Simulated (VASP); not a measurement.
# ZrSe2 in VASP: single point with PBE+D3(BJ)

Aim: the single point of ZrSe2 with PBE+D3(BJ).

All numbers are computed with VASP 6.6.1; they aren't measurements. Logs are shortened: lines on timing, memory, paths and dates and some standing lists are left out, and cuts for length are marked.

## Step 1: The cell of the first run

The cell holds a slab with vacuum, 3 atoms: a = 3.709 Å, b = 3.709 Å, c = 24.320 Å, α = 90.00°, β = 90.00°, γ = 120.00°.

## Step 2: Single point, PBE+D3(BJ)

File INCAR:

```
PREC = Accurate ; ENCUT = 400
EDIFF = 1E-6 ; ISMEAR = 0
SIGMA = 0.04 ; LREAL = F
LASPH = T ; NELM = 120
ALGO = Normal ; ISIF = 2
LWAVE = F ; LCHARG = F
LDIPOL = T ; IDIPOL = 3
DIPOL = 0.5 0.5 0.634 ; GGA = PE
IVDW = 12 ; NBANDS = 19
GGA_COMPAT = F ; NELMDL = -8
```

File KPOINTS:

```
Automatic mesh
0
Gamma
  12 12 1
```

File POSCAR:

```
ZrSe2
1.0
    3.7094705870      0.0000000000      0.0000000000
   -1.8547352935      3.2124957629      0.0000000000
    0.0000000000      0.0000000000     24.3200000000
Se Zr
2 1
Direct
    0.6666666667      0.3333333333      0.5676044716
    0.3333333333      0.6666666667      0.7001866721
    0.0000000000      0.0000000000      0.6337840995
```

Potentials or basis: VASP PAW PBE potentials, release 64 (Se, Zr_sv).

Command:

```sh
$ cat potpaw_PBE.64/Se/POTCAR potpaw_PBE.64/Zr_sv/POTCAR > POTCAR
$ mpirun -np 1 vasp_std > vasp.out
```

OUTCAR:

```text
PREC = Accurate
   ENCUT = 400
   EDIFF = 1E-6
   ISMEAR = 0
   LREAL = F
   LASPH = T
   NELM = 120
   ISIF = 2
   GGA = PE
   IVDW = 12
   NELMDL = -8
 IVDW          = 12

 ion  position               nearest neighbor table
   1  0.667  0.333  0.568-   3 2.68   3 2.68   3 2.68
   2  0.333  0.667  0.700-   3 2.68   3 2.68   3 2.68
   3  0.000  0.000  0.634-   1 2.68   1 2.68   1 2.68   2 2.68   2 2.68   2 2.68

  LATTYP: Found a hexagonal cell.
 ALAT       =     3.7094705870
 C/A-ratio  =     6.5561916262

  Lattice vectors:

 A1 = (   3.7094705870,   0.0000000000,   0.0000000000)
 A2 = (  -1.8547352935,   3.2124957629,   0.0000000000)
 A3 = (   0.0000000000,   0.0000000000,  24.3200000000)

Analysis of symmetry for initial positions (statically):
=====================================================================
 Subroutine PRICEL returns:
 Original cell was already a primitive cell.

 Routine SETGRP: Setting up the symmetry group for a
 hexagonal supercell.

 Subroutine GETGRP returns: Found  6 space group operations
 (whereof  6 operations were pure point group operations)
 out of a pool of 24 trial point group operations.

The static configuration has the point symmetry C_3v.

Analysis of symmetry for dynamics (positions and initial velocities):
=====================================================================
 Subroutine PRICEL returns:
 Original cell was already a primitive cell.

 Routine SETGRP: Setting up the symmetry group for a
 hexagonal supercell.

 Subroutine GETGRP returns: Found  6 space group operations
 (whereof  6 operations were pure point group operations)
 out of a pool of 24 trial point group operations.

The dynamic configuration has the point symmetry C_3v.

 Subroutine INISYM returns: Found  6 space group operations
 (whereof  6 operations are pure point group operations),
 and found     1 'primitive' translations

----------------------------------------------------------------------------------------

                                     Primitive cell

  volume of cell :     289.8131

  direct lattice vectors                    reciprocal lattice vectors
     3.709470587  0.000000000  0.000000000     0.269580248  0.155642229  0.000000000
    -1.854735294  3.212495763  0.000000000     0.000000000  0.311284457  0.000000000
[... 84 lines left out ...]
   NSW    =      0    number of steps for IOM
   IBRION =     -1    ionic relax: 0-MD 1-quasi-New 2-CG
   NFREE  =      0    steps in history (QN), initial steepest desc. (CG)
   ISIF   =      2    stress and relaxation
   ISYM   =      2    0-nonsym 1-usesym 2-fastsym
   POTIM  = 0.5000    time-step for ionic-motion
   TEBEG  =    0.0;   TEEND  =   0.0 temperature during run
   PSTRESS=    0.0 pullay stress
   NELECT =      24.0000    total number of electrons
   NUPDOWN=      -1.0000    fix difference up-down
   EMIN   =  10.00;   EMAX   =-10.00  energy-range for DOS
   EFERMI =   0.00;   METHOD = LEGACY
   ISMEAR =     0;   SIGMA  =   0.04  broadening in eV -4-tet -1-fermi 0-gaus
   EFERMI_NEDOS =   21; number of points for ismear=-14 and -15
   IALGO  =     38    algorithm
   IMIX   =      4    mixing-type and parameters
     AMIX     =   0.40;   BMIX     =  1.00
     AMIX_MAG =   1.60;   BMIX_MAG =  1.00
  volume/ion in A,a.u.               =      96.60       651.92
  Fermi-wavevector in a.u.,A,eV,Ry     =   0.713574  1.348460  6.927928  0.509188
  Thomas-Fermi vector in A             =   1.801248
   LORBIT       =      0    0 simple, 1 ext, 2 COOP (PROOUT), +10 PAW based schemes
   GGA     = PE    functional components
   LHFCALC =     F    Hartree Fock is set to
   AEXX    =    0.0000 exact exchange contribution
   IVDW    =    12    specifies the selected vdW correction
   LEPSILON=     F    determine dielectric tensor
   LRPA    =     F    only Hartree local field effects (RPA)
 non-spin polarized calculation
 Gauss-broadening in eV      SIGMA  =   0.04
  energy-cutoff  :      400.00
  volume of cell :      289.81
 maximum number of plane-waves:      5346
   NGX = 13   NGY = 13   NGZ = 79

 dipolmoment           0.000000      0.000000     -0.000002 electrons x Angstroem

 number of electron      23.9999995 magnetization

 dipolmoment           0.000000      0.000000      0.000857 electrons x Angstroem

 Free energy of the ion-electron system (eV)
  ---------------------------------------------------
  ext. energy  EPLUGINS =         0.00000000
  ---------------------------------------------------
  free energy    TOTEN  =       -19.55624988 eV

  energy without entropy =      -19.55624958  energy(sigma->0) =      -19.55624973

 E-fermi :  -2.6994     XC(G=0):  -2.9070

 val. band max:       -2.8099550493   @ k =   0.0000   0.0000   0.0000
 cond. band min:      -2.5860407171   @ k =   0.5000   0.0000   0.0000
 fundamental gap:      0.2239143322
 Fermi energy:        -2.6993677437

 k-point     1 :       0.0000    0.0000    0.0000
  band No.  band energies     occupation
      1     -52.2611      2.00000
      2     -30.3215      2.00000
      3     -30.1945      2.00000
      4     -30.1945      2.00000
      5     -15.9961      2.00000
      6     -15.1113      2.00000
[... 395 lines left out ...]
      6     -14.8461      2.00000
[... 11 lines left out ...]
     18       4.3414      0.00000
     19       5.0589      0.00000

------------------------ aborting loop because EDIFF is reached ----------------------------------------

 vacuum level on the upper side and lower side of the slab       (xc-potential included)        -0.012        -0.022

 Edisp (eV)   -0.83703

 E8    (eV) :    -0.4014

  FORCE on cell =-STRESS in cart. coord.  units (eV):
  Direction    XX          YY          ZZ          XY          YZ          ZX
  --------------------------------------------------------------------------------------
  -------------------------------------------------------------------------------------
  Total       0.80440     0.80440     0.07164     0.00000     0.00000     0.00000
  in kB       4.44695     4.44695     0.39605     0.00000     0.00000     0.00000
  external pressure =        3.10 kB  Pullay stress =        0.00 kB

 VOLUME and BASIS-vectors are now :
 -----------------------------------------------------------------------------
  energy-cutoff  :      400.00
  volume of cell :      289.81
      direct lattice vectors                 reciprocal lattice vectors
     3.709470587  0.000000000  0.000000000     0.269580248  0.155642229  0.000000000
    -1.854735294  3.212495763  0.000000000     0.000000000  0.311284457  0.000000000
     0.000000000  0.000000000 24.320000000     0.000000000  0.000000000  0.041118421

 POSITION                                       TOTAL-FORCE (eV/Angst)
 -----------------------------------------------------------------------------------
      1.85474      1.07083     13.80414         0.000000      0.000000     -0.057072
     -0.00000      2.14166     17.02854        -0.000000      0.000000      0.016770
      0.00000      0.00000     15.41363        -0.000000      0.000000      0.040302
 -----------------------------------------------------------------------------------
    total drift:                                0.000000      0.000000     -0.000062

  FREE ENERGIE OF THE ION-ELECTRON SYSTEM (eV)
  ---------------------------------------------------
  free  energy   TOTEN  =       -20.3932780304 eV

  energy  without entropy=      -20.3932777267  energy(sigma->0) =      -20.39327788

 vacuum level on the upper side and lower side of the slab         2.494         2.483
```

It took 85 s on 1 thread of Intel Xeon 8481C, shared host; peak memory 0.33 GiB.

What came out:

```yaml
Free_energy: -20.3933 eV
Largest_force: 0.057 eV/Å
Band_gap_on_the_k_mesh: 0.22 eV (least direct gap 1.06 eV)
Dispersion_energy_per_atom: -0.279 eV
```

Forces on the atoms (eV/Å):
```
Se   0.000  0.000 -0.057
Se   0.000  0.000  0.017
Zr   0.000  0.000  0.040
```

Caveat: semilocal functionals underestimate gaps, and a narrow one can read as zero.
